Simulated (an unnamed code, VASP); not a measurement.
## Two plane-wave programs on Al2GaN3

Contents of INCAR:

```
SYSTEM = Al2GaN3
PREC     = Accurate       ! precision mode
ENCUT    = 520            ! plane-wave cutoff, eV
EDIFF    = 1E-7           ! SCF threshold, eV
ISMEAR   = 0              ! smearing method
SIGMA    = 0.01           ! smearing width, eV
LREAL    = .FALSE.        ! projectors in reciprocal space
LASPH    = .TRUE.         ! aspherical terms in the spheres
NELM     = 80             ! most SCF steps
ALGO     = Normal         ! electronic algorithm
ISIF     = 2              ! what is computed and relaxed
LWAVE    = .FALSE.        ! write WAVECAR
LCHARG   = .FALSE.        ! write CHGCAR
GGA      = PE             ! functional
NBANDS   = 26             ! bands
```

The input KPOINTS:

```
Automatic mesh
0
G
  10 10 10
  0 0 0
```

Contents of POSCAR:

```
Al2GaN3
1.0
   -1.4634029422      1.4634029422      6.2190585685
    1.4634029422     -1.4634029422      6.2190585685
    1.4634029422      1.4634029422     -6.2190585685
Al N Ga
2 3 1
Direct
    0.8322776003      0.8322776003      0.0000000000
    0.1677223997      0.1677223997      0.0000000000
    0.6696046422      0.6696046422      0.0000000000
    0.0000000000      0.0000000000      0.0000000000
    0.3303953578      0.3303953578      0.0000000000
    0.5000000000      0.5000000000      0.0000000000
```

Input for the unnamed code:

```yaml
crystal:
  lattice:
    - [-1.4634029422, 1.4634029422, 6.2190585685]
    - [1.4634029422, -1.4634029422, 6.2190585685]
    - [1.4634029422, 1.4634029422, -6.2190585685]
  atoms:
    - { symbol: Al, position: [0.8322776003, 0.8322776003, 0.0] }
    - { symbol: "N", position: [0.6696046422, 0.6696046422, 0.0] }
    - { symbol: Al, position: [0.1677223997, 0.1677223997, 0.0] }
    - { symbol: "N", position: [0.0, 0.0, 0.0] }
    - { symbol: Ga, position: [0.5, 0.5, 0.0] }
    - { symbol: "N", position: [0.3303953578, 0.3303953578, 0.0] }
kpoints:
  mp_grid: { grid: [10, 10, 10] }
hamiltonian:
  xc: pbe
scf:
  occupations: { method: fixed }
  n_extra_bands: 5
output:
  forces: true
  stress: true
  eigenvalues: true
```

Alike in both runs: task single point; functional PBE; k mesh 10 × 10 × 10; no spin polarisation.

|  | VASP | unnamed code |
| --- | --- | --- |
| version | VASP 6.6.1 | unnamed code |
| potentials or method | VASP PAW PBE potentials, release 64 (Al, N, Ga_d) | plane waves, PAW |
| plane-wave cutoff (eV) | 520 | 420 |
| occupations | gaussian, width 0.01 eV | fixed |
| valence electrons in the cell | 34 | 34 |

The unnamed code gave:

```
gap on the k mesh at the Fermi level (eV) : 2.50
pressure (GPa)                            : 0.0
rms of the force components (eV/Å)        : 0.000
```

Question: Estimate VASP's values.

Answer: gap on the k mesh at the Fermi level (eV): 2.49; pressure (GPa): 0.1; rms of the force components (eV/Å): 0.008.

Time and hardware:

|  | unnamed code | VASP |
| --- | --- | --- |
| wall time | 3.3 s | not given |
| run on | 2 threads | 1 core |
| processor | Arm Neoverse V2 | Intel Xeon 6975P-C (Granite Rapids) |
| launch command | `dft run input.yaml --threads 2 --pin off --max-ram 3686MiB --backend cpu --events-out ev --progress --plain --runs-dir out` | `mpirun -np 1 vasp_std > vasp.out` |

Each run was timed once on a host shared with other jobs, which can slow it. A run may also have computed things that aren't shown. The unnamed code was a development build.
